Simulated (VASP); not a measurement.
C6O: relaxation of the atoms with PBE+D3(BJ)

C6O, a slab with vacuum:

```xyz
7
Lattice="2.4650 0.0000 0.0000 -1.2325 2.1347 0.0000 0.0000 0.0000 25.7384" Properties=species:S:1:pos:R:3 pbc="T T T"
C     0.0000    0.0000    8.5000
C     0.0000    1.4232    8.5000
C     0.0000    0.0000   11.8692
C     1.2325    0.7116   11.8692
C     0.0000    0.0000   15.2384
C     0.0000    1.4232   15.2384
O     1.2325    0.7116   14.2584
```

| Quantity | Value |
| --- | --- |
| Program | VASP 6.6.1 |
| Task | relaxation of the atoms |
| Functional | PBE |
| Dispersion | D3(BJ) |
| Potentials or basis | VASP PAW PBE potentials, release 64 (C, O) |
| Cutoff | 520 eV |
| k mesh | 12 × 12 × 1 |
| Occupations | gaussian, width 0.1 eV |
| Spin | no spin polarisation |
| Dipole correction | yes |
| Atoms held fixed (from 0) | [0, 1] |
| Further INCAR settings | ALGO = Normal; EDIFF = 1e-06; IBRION = 2; EDIFFG = -0.03; NSW = 90 |

```
Energy gained by relaxing  : 738.7 meV/atom
Ionic steps                : 27
Band gap on the k mesh     : zero (bands 15 and 16 overlap by 0.56 eV)
Dispersion energy per atom : -0.129 eV
```

Step by step:
```csv
step,energy change (eV),largest force on free atoms (eV/Å),pressure (GPa)
1,0.0000,11.9870,17.18
2,-3.6956,2.5525,4.62
3,-4.2005,2.5681,4.23
4,-4.6018,3.1104,7.02
5,-4.6129,2.4002,5.57
6,-4.6381,2.5063,6.09
7,-4.6369,2.6894,6.37
8,-5.0215,1.4446,6.19
9,-5.0618,1.9587,5.73
10,-4.8782,2.8693,0.64
11,-5.1171,0.4486,3.87
12,-5.1171,0.4651,3.90
13,-5.1259,0.1587,4.08
14,-5.1261,0.1753,4.12
15,-5.1309,0.2115,4.20
16,-5.1400,0.3807,4.44
17,-5.1351,1.2323,5.01
18,-5.1417,0.6627,4.62
19,-5.1428,0.6438,4.60
20,-5.1460,0.5870,4.54
21,-5.1517,0.4758,4.43
22,-5.1604,0.2668,4.18
23,-5.1676,0.2395,3.76
24,-5.1677,0.2662,3.72
25,-5.1691,0.1946,3.72
26,-5.1706,0.0540,3.73
27,-5.1707,0.0277,3.69
```

Final structure:
```
C O
1.0
     2.46498    0.00000    0.00000
    -1.23249    2.13474    0.00000
     0.00000    0.00000   25.73843
C O
6 1
Direct
  0.00000 0.00000 0.33025
  0.33333 0.66667 0.33025
  0.00000 0.00000 0.44352
  0.66667 0.33333 0.45760
  0.00000 0.00000 0.62399
  0.33333 0.66667 0.62396
  0.66667 0.33333 0.51158
```

Levels at points of the mesh, in eV from the Fermi level:
```
           k point  band 13  band 14  band 15  band 16  band 17  band 18
(0.00, 0.00, 0.00)    -1.86    -1.31     0.56     0.56     3.22     4.50
(0.50, 0.00, 0.00)    -2.95    -1.10    -0.46     0.00     1.27     2.98
```

Run time: 8 min on 1 thread of Intel(R) Xeon(R) 6975P-C (Granite Rapids), with other jobs on the host, peak memory 0.26 GiB.
